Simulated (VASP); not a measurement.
The system is Na3TlCl4.

```xyz
8
Lattice="4.5249 -4.1401 0.0000 4.5249 4.1401 0.0000 -4.4220 0.0000 5.7632" Properties=species:S:1:pos:R:3 pbc="T T T"
Na    2.3140    0.8003    2.8816
Na    4.5249   -0.8238    0.0000
Na    4.5249    3.0303    0.0000
Tl    2.3140   -3.3517    2.8816
Cl    2.3811    1.3042    0.2351
Cl    2.2469    1.3042    5.5281
Cl    0.2798   -1.1164    2.9349
Cl    4.3481   -1.1164    2.8283
```

```yaml
Program: VASP 6.6.1
Task: relaxation of cell and atoms
Functional: PBE
Potentials_or_basis: VASP PAW PBE potentials, release 64 (Na_pv, Tl_d, Cl)
Cutoff: 600 eV
k_mesh: 4 × 4 × 4
Occupations: gaussian, width 0.1 eV
Spin: no spin polarisation
```

At the start: pressure 0.1 GPa; volume 26.99 Å³/atom.

**Question.** How do energy, volume and symmetry change on relaxing?

**Answer.** Over 19 steps the energy falls by 10.9 meV/atom and the volume is 26.81 Å³/atom (-0.7 %); space group C2 (No. 5, to 0.1 Å) before, Fmm2 (No. 42, to 0.1 Å).

The path:
```tsv
step	energy change (eV)	largest force (eV/Å)	pressure (GPa)	volume (Å³)
1	0.0000	0.1042	0.12	215.93
2	-0.0059	0.1011	0.04	216.59
3	-0.0191	0.0935	-0.16	218.52
4	-0.0255	0.1538	-0.54	222.31
5	-0.0263	0.1264	-0.45	221.27
6	-0.0322	0.1336	-0.36	220.15
7	-0.0433	0.1605	-0.06	216.76
8	-0.0311	0.2385	0.62	209.95
9	-0.0447	0.1764	0.10	215.04
10	-0.0500	0.1541	0.10	214.93
11	-0.0628	0.0833	0.10	214.58
12	-0.0737	0.1070	0.16	213.88
13	-0.0802	0.0666	-0.14	216.87
14	-0.0805	0.0570	-0.22	217.65
15	-0.0850	0.0459	-0.03	215.79
16	-0.0851	0.0613	0.02	215.31
17	-0.0851	0.0588	0.00	215.40
18	-0.0863	0.0428	0.04	215.12
19	-0.0874	0.0191	0.09	214.49
```

Final structure:
```xyz
8
Lattice="4.2780 -4.2514 -0.0430 4.2780 4.2514 -0.0430 -4.2354 0.0000 5.9392" Properties=species:S:1:pos:R:3 pbc="T T T"
Na    2.1603    1.0217    2.9266
Na    4.2780   -1.0726   -0.0430
Na    4.2780    3.2254   -0.0430
Tl    2.1603   -3.2425    2.9266
Cl    2.1289    1.1184    0.1991
Cl    2.1917    1.1184    5.6542
Cl    0.0783   -1.0687    2.9409
Cl    4.2422   -1.0687    2.9123
```

The PBE cell relaxation behind this (8 atoms in its input) took 94 min on one MPI rank of AMD EPYC 7R13. Command: `mpirun -np 1 vasp_std > vasp.out`. The host was shared with other jobs.
